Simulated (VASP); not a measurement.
# Sr (P6_3/mmc) in VASP: a series of runs, part 2 of 2

VASP 6.6.1. The steps go on from the part before.

### 7 Single point, PBEsol (strain -0.040 along x and y, +0.040 along z)

The input, INCAR:

```
SYSTEM = Sr
ALGO = Fast ; EDIFF = 1E-7
ENCUT = 520 ; GGA = PS
ISIF = 2 ; ISMEAR = 0
LASPH = .True. ; LCHARG = .False.
LREAL = .False. ; LWAVE = .False.
NBANDS = 17 ; NELM = 60
PREC = Accurate ; SIGMA = 0.15
```

The input, KPOINTS:

```
k-points
0
Gamma
  12 12 8
  0 0 0
```

The input, POSCAR:

```
Sr
1.0
    4.1376002118      0.0000000000      0.0000000000
   -2.0688001059      3.5832668942      0.0000000000
    0.0000000000      0.0000000000      7.3320000000
Sr
2
Direct
    0.3333333333      0.6666666667      0.2500000000
    0.6666666667      0.3333333333      0.7500000000
```

Potentials or basis: VASP PAW PBE potentials, release 64 (Sr_sv).

Run with:

```console
cat potpaw_PBE.64/Sr_sv/POTCAR > POTCAR
mpirun -np 1 vasp_std > vasp.out
```

OUTCAR:

```text
SYSTEM = Sr
   EDIFF = 1E-7
   ENCUT = 520
   GGA = PS
   ISIF = 2
   ISMEAR = 0
   LASPH = .True.
   LREAL = .False.
   NELM = 60
   PREC = Accurate

 ion  position               nearest neighbor table
   1  0.333  0.667  0.250-   2 4.38   2 4.38   2 4.38   2 4.38   2 4.38   2 4.38
   2  0.667  0.333  0.750-   1 4.38   1 4.38   1 4.38   1 4.38   1 4.38   1 4.38

  LATTYP: Found a hexagonal cell.
 ALAT       =     4.1376002118
 C/A-ratio  =     1.7720416726

  Lattice vectors:

 A1 = (   4.1376002118,   0.0000000000,   0.0000000000)
 A2 = (  -2.0688001059,   3.5832668942,   0.0000000000)
 A3 = (   0.0000000000,   0.0000000000,   7.3320000000)

Analysis of symmetry for initial positions (statically):
=====================================================================
 Subroutine PRICEL returns:
 Original cell was already a primitive cell.

 Routine SETGRP: Setting up the symmetry group for a
 hexagonal supercell.

 Subroutine GETGRP returns: Found 24 space group operations
 (whereof 12 operations were pure point group operations)
 out of a pool of 24 trial point group operations.

The static configuration has the point symmetry D_3d.
 The point group associated with its full space group is D_6h.

Analysis of symmetry for dynamics (positions and initial velocities):
=====================================================================
 Subroutine PRICEL returns:
 Original cell was already a primitive cell.

 Routine SETGRP: Setting up the symmetry group for a
 hexagonal supercell.

 Subroutine GETGRP returns: Found 24 space group operations
 (whereof 12 operations were pure point group operations)
 out of a pool of 24 trial point group operations.

The dynamic configuration has the point symmetry D_3d.
 The point group associated with its full space group is D_6h.

 Subroutine INISYM returns: Found 24 space group operations
 (whereof 12 operations are pure point group operations),
 and found     1 'primitive' translations

----------------------------------------------------------------------------------------

                                     Primitive cell

  volume of cell :     108.7052

  direct lattice vectors                    reciprocal lattice vectors
     4.137600212  0.000000000  0.000000000     0.241685989  0.139537471  0.000000000
    -2.068800106  3.583266894  0.000000000     0.000000000  0.279074942  0.000000000
     0.000000000  0.000000000  7.332000000     0.000000000  0.000000000  0.136388434

  length of vectors
     4.137600212  4.137600212  7.332000000     0.279074942  0.279074942  0.136388434

  position of ions in fractional coordinates (direct lattice)
     0.333333333  0.666666667  0.250000000
     0.666666667  0.333333333  0.750000000

  ion indices of the primitive-cell ions
   primitive index   ion index
                 1           1
                 2           2

----------------------------------------------------------------------------------------

 KPOINTS: k-points

Automatic generation of k-mesh.
 Grid dimensions read from file:
 generate k-points for:   12   12    8

 Generating k-lattice:

  Cartesian coordinates                     Fractional coordinates (reciprocal lattice)
     0.020140499  0.011628123  0.000000000     0.083333333  0.000000000  0.000000000
     0.000000000  0.023256245  0.000000000     0.000000000  0.083333333  0.000000000
     0.000000000  0.000000000  0.017048554     0.000000000  0.000000000  0.125000000

  Length of vectors
     0.023256245  0.023256245  0.017048554

  Shift w.r.t. Gamma in fractional coordinates (k-lattice)
     0.000000000  0.000000000  0.000000000

 Subroutine IBZKPT returns following result:
 ===========================================

 Found     95 irreducible k-points:

 Following reciprocal coordinates:
            Coordinates               Weight
  0.000000  0.000000  0.000000      1.000000
  0.083333  0.000000  0.000000      6.000000
  0.166667 -0.000000  0.000000      6.000000
  0.250000 -0.000000  0.000000      6.000000
  0.333333 -0.000000  0.000000      6.000000
  0.416667 -0.000000  0.000000      6.000000
[... 16 lines left out ...]
  0.250000 -0.000000  0.125000     12.000000
  0.333333 -0.000000  0.125000     12.000000
 [... further k-points ...]
   k-points           NKPTS =     95   k-points in BZ     NKDIM =     95   number of bands    NBANDS=     17
   number of dos      NEDOS =    301   number of ions     NIONS =      2
   total plane-waves  NPLWV =  57344
   dimension x,y,z NGX =    32 NGY =   32 NGZ =   56
   dimension x,y,z NGXF=    64 NGYF=   64 NGZF=  112
   ions per type =               2
   NGX,Y,Z   is equivalent  to a cutoff of  12.86, 12.86, 12.70 a.u.
   NGXF,Y,Z  is equivalent  to a cutoff of  25.71, 25.71, 25.39 a.u.
 SYSTEM =  Sr
   PREC   = accura    normal or accurate (medium, high low for compatibility)
   ISTART =      0    job   : 0-new  1-cont  2-samecut
   ICHARG =      2    charge: 1-file 2-atom 10-const
   ISPIN  =      1    spin polarized calculation?
   LNONCOLLINEAR =      F non collinear calculations
   LSORBIT =      F    spin-orbit coupling
   LASPH  =      T    aspherical Exc in radial PAW
   ENCUT  =  520.0 eV  38.22 Ry    6.18 a.u.   7.69  7.69 13.63*2*pi/ulx,y,z
   NELM   =     60;   NELMIN=  2; NELMDL= -5     # of ELM steps
   EDIFF  = 0.1E-06   stopping-criterion for ELM
   LREAL  =      F    real-space projection
   EDIFFG = 0.1E-05   stopping-criterion for IOM
   NSW    =      0    number of steps for IOM
   IBRION =     -1    ionic relax: 0-MD 1-quasi-New 2-CG
   NFREE  =      0    steps in history (QN), initial steepest desc. (CG)
   ISIF   =      2    stress and relaxation
   ISYM   =      2    0-nonsym 1-usesym 2-fastsym
   POTIM  = 0.5000    time-step for ionic-motion
   TEBEG  =    0.0;   TEEND  =   0.0 temperature during run
   PSTRESS=    0.0 pullay stress
   NELECT =      20.0000    total number of electrons
   NUPDOWN=      -1.0000    fix difference up-down
   EMIN   =  10.00;   EMAX   =-10.00  energy-range for DOS
   EFERMI =   0.00;   METHOD = LEGACY
   ISMEAR =     0;   SIGMA  =   0.15  broadening in eV -4-tet -1-fermi 0-gaus
   EFERMI_NEDOS =   21; number of points for ismear=-14 and -15
   IALGO  =     68    algorithm
   IMIX   =      4    mixing-type and parameters
     AMIX     =   0.40;   BMIX     =  1.00
     AMIX_MAG =   1.60;   BMIX_MAG =  1.00
  volume/ion in A,a.u.               =      54.35       366.79
  Fermi-wavevector in a.u.,A,eV,Ry     =   0.931111  1.759545 11.795811  0.866968
  Thomas-Fermi vector in A             =   2.057570
   LORBIT       =      0    0 simple, 1 ext, 2 COOP (PROOUT), +10 PAW based schemes
   GGA     = PS    functional components
   LHFCALC =     F    Hartree Fock is set to
   AEXX    =    0.0000 exact exchange contribution
   IVDW    =     0    specifies the selected vdW correction
   LEPSILON=     F    determine dielectric tensor
   LRPA    =     F    only Hartree local field effects (RPA)
 non-spin polarized calculation
 RMM-DIIS sequential band-by-band and
 Gauss-broadening in eV      SIGMA  =   0.15
  energy-cutoff  :      520.00
  volume of cell :      108.71
 maximum number of plane-waves:      2961
 NGX is ok and might be reduce to    32

 number of electron      20.0000000 magnetization

 Free energy of the ion-electron system (eV)
  ---------------------------------------------------
  ext. energy  EPLUGINS =         0.00000000
  ---------------------------------------------------
  free energy    TOTEN  =        -3.64886574 eV

  energy without entropy =       -3.62099600  energy(sigma->0) =       -3.63493087

 E-fermi :   1.5148     XC(G=0):  -7.4672

 val. band max:        1.5055001425   @ k =   0.4167  -0.0000   0.0000
 cond. band min:       1.5200071847   @ k =   0.3333   0.2500   0.2500
 fundamental gap:      0.0145070422
 Fermi energy:         1.5148227811

 k-point     1 :       0.0000    0.0000    0.0000
  band No.  band energies     occupation
      1     -34.9887      2.00000
      2     -34.9787      2.00000
      3     -17.0575      2.00000
      4     -16.8990      2.00000
      5     -16.8990      2.00000
      6     -16.8933      2.00000
[... 9 lines left out ...]
     16       4.2370      0.00000
     17       5.1054      0.00000
[... 441 lines left out ...]
 k-point    24 :       0.3333   -0.0000    0.1250
  band No.  band energies     occupation
      1     -34.9756      2.00000
      2     -34.9703      2.00000
      3     -17.0580      2.00000
      4     -17.0389      2.00000
      5     -16.9937      2.00000
      6     -16.9400      2.00000
[... 9 lines left out ...]
     16       4.7589      0.00000
     17       5.4004      0.00000

 [... further k-points ...]

------------------------ aborting loop because EDIFF is reached ----------------------------------------

  FORCE on cell =-STRESS in cart. coord.  units (eV):
  Direction    XX          YY          ZZ          XY          YZ          ZX
  --------------------------------------------------------------------------------------
  -------------------------------------------------------------------------------------
  Total        0.1502146      0.1502146     -1.0526978      0.0000000      0.0000000      0.0000000
  in kB        2.2139741      2.2139741    -15.5154427      0.0000000      0.0000000      0.0000000
  external PRESSURE =      -3.6958315 kB  Pullay stress =       0.0000000 kB

 VOLUME and BASIS-vectors are now :
 -----------------------------------------------------------------------------
  energy-cutoff  :      520.00
  volume of cell :      108.71
      direct lattice vectors                 reciprocal lattice vectors
     4.137600212  0.000000000  0.000000000     0.241685989  0.139537471  0.000000000
    -2.068800106  3.583266894  0.000000000     0.000000000  0.279074942  0.000000000
     0.000000000  0.000000000  7.332000000     0.000000000  0.000000000  0.136388434

 POSITION                                       TOTAL-FORCE (eV/Angst)
 -----------------------------------------------------------------------------------
     -0.00000      2.38884      1.83300         0.000000     -0.000000      0.000000
      2.06880      1.19442      5.49900        -0.000000      0.000000      0.000000
 -----------------------------------------------------------------------------------
    total drift:                               -0.000000      0.000000     -0.000000

  FREE ENERGIE OF THE ION-ELECTRON SYSTEM (eV)
  ---------------------------------------------------
  free  energy   TOTEN  =        -3.6488657393 eV

  energy  without entropy=       -3.6209959964  energy(sigma->0) =       -3.63493087
```

stdout:

```text
POSCAR found type information on POSCAR Sr
 POSCAR found :  1 types and       2 ions
 scaLAPACK will be used
[... 19 lines left out ...]
 num prob  num prob  num prob  num prob  num prob  num prob RMM:  15    -0.364886545303E+01   -0.32295E-06   -0.11151E-06  4449   0.365E-03    0.193E-03
 num prob  num prob  num prob  num prob  num prob  num prob  num prob  num prob  num prob  num prob  num prob  num prob  num prob  num prob RMM:  16    -0.364886566613E+01   -0.21310E-06   -0.72068E-07  4101   0.278E-03    0.577E-04
 num prob  num prob  num prob  num prob  num prob  num prob  num prob  num prob  num prob  num prob  num prob  num prob  num prob  num prob  num prob  num prob  num prob  num prob RMM:  17    -0.364886573928E+01   -0.73158E-07   -0.25093E-07  3434   0.184E-03
```

It took 5.7 min on 1 thread of Intel Xeon 8259CL, shared host; peak memory 0.33 GiB.

What came out:

* Free energy: -3.6489 eV
* Pressure: -0.4 GPa
* Band gap on the k mesh: zero (bands 10 and 11 overlap by 0.40 eV)

Stress tensor (GPa, compression positive):
```
 0.22  0.00  0.00
 0.00  0.22  0.00
 0.00  0.00 -1.55
```

Caveat: the cell differs from its parent crystal (strain -0.040 along x and y, +0.040 along z); the PAW data sets were made with another functional, which shifts forces and pressure a little.

### 8 Overview

```csv
cell,further INCAR settings,gap on the mesh (eV),pressure (GPa)
"a = 4.138, b = 4.138, c = 6.768 Å, angles 90.0, 90.0, 120.0°, 2 atoms",ALGO = Fast; EDIFF = 1e-06; NBANDS = 17,none,0.6
"a = 3.965, b = 3.965, c = 7.614 Å, angles 90.0, 90.0, 120.0°, 2 atoms",ALGO = Fast; EDIFF = 1e-06; NBANDS = 17,none,0.4
"a = 4.310, b = 4.310, c = 6.486 Å, angles 90.0, 90.0, 120.0°, 2 atoms",ALGO = Fast; EDIFF = 1e-06; NBANDS = 17,none,0.2
"a = 4.138, b = 4.138, c = 7.050 Å, angles 90.0, 90.0, 120.0°, 2 atoms",ALGO = Fast; EDIFF = 1e-06; NBANDS = 17,none,0.0
"a = 4.310, b = 4.310, c = 6.768 Å, angles 90.0, 90.0, 120.0°, 2 atoms",ALGO = Fast; EDIFF = 1e-07; NBANDS = 17,none,-0.4
"a = 4.138, b = 4.138, c = 7.332 Å, angles 90.0, 90.0, 120.0°, 2 atoms",ALGO = Fast; EDIFF = 1e-07; NBANDS = 17,none,-0.4
```

Alike in all rows: task single point; level PBEsol; potentials or basis VASP PAW PBE potentials, release 64 (Sr_sv); no spin polarisation; k mesh 12 × 12 × 8; cutoff (eV) 520; smearing gaussian 0.15 eV.

Caveats: the PAW data sets were made with another functional, which shifts forces and pressure a little.

Total energies depend on the potentials used, so only differences within one code and one set of settings carry meaning.
